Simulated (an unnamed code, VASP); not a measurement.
# One calculation of FeCo, two programs

The input INCAR:

```
SYSTEM = FeCo
  PREC = Accurate
  ENCUT = 600
  EDIFF = 1E-6
  ISMEAR = -1
  SIGMA = 0.05
  LREAL = .False.
  LASPH = .True.
  NELM = 200
  ALGO = Normal
  ISIF = 2
  LWAVE = .False.
  LCHARG = .False.
  MAGMOM = 0 0 3 0 0 2
  LORBIT = 11
  LSORBIT = .True.
  GGA_COMPAT = .False.
  LORBMOM = .True.
  LMAXMIX = 4
  GGA = PE
  NBANDS = 29
```

The input KPOINTS:

```
regular mesh
0
Gamma
  13 13 13
  0 0 0
```

The input POSCAR:

```
FeCo
1.0
    2.8570000000      0.0000000000      0.0000000000
    0.0000000000      2.8570000000      0.0000000000
    0.0000000000      0.0000000000      2.8570000000
Fe Co
1 1
Direct
    0.5000000000      0.5000000000      0.5000000000
    0.0000000000      0.0000000000      0.0000000000
```

Input for the unnamed code:

```yaml
crystal:
  lattice:
    - [2.857, 0.0, 0.0]
    - [0.0, 2.857, 0.0]
    - [0.0, 0.0, 2.857]
  atoms:
    - { symbol: Fe, position: [0.5, 0.5, 0.5], spin: 3.0 }
    - { symbol: Co, position: [0.0, 0.0, 0.0], spin: 2.0 }
magnetization:
  noncollinear: true
  spin_orbit: true
kpoints:
  mp_grid: { grid: [13, 13, 13] }
  band_path:
    path:
      - [0.0, 0.0, 0.0]
      - [0.0, 0.5, 0.0]
      - [0.5, 0.5, 0.0]
      - [0.0, 0.0, 0.0]
      - [0.5, 0.5, 0.5]
      - [0.0, 0.5, 0.0]
      - [0.5, 0.5, 0.5]
      - [0.5, 0.5, 0.0]
    npoints: 5
scf:
  occupations: { method: fermi_dirac, width: 0.05 }
hamiltonian:
  xc: pbe
  pseudopotentials: { kind: all_electron, lapw: { basis_error: 0.00025 } }
output:
  forces: true
  stress: true
  eigenvalues: true
```

Alike in both runs: task single point; functional PBE; k mesh 13 × 13 × 13; occupations fermi-dirac, width 0.05 eV; non-collinear spin, spin-orbit coupling.

|  | VASP | unnamed code |
| --- | --- | --- |
| version | VASP 6.6.1 | unnamed code |
| potentials or method | VASP PAW PBE potentials, release 64 (Fe, Co), cutoff 600 eV | all-electron LAPW |

The unnamed code gave:

* pressure (GPa): -2.4
* net moment per atom (μB): 2.27

Estimate VASP's values.

pressure (GPa): -2.9; net moment per atom (μB): 2.26.

The unnamed code ran all-electron here, and VASP with PAW potentials. The unnamed code's warnings: stability check not made.
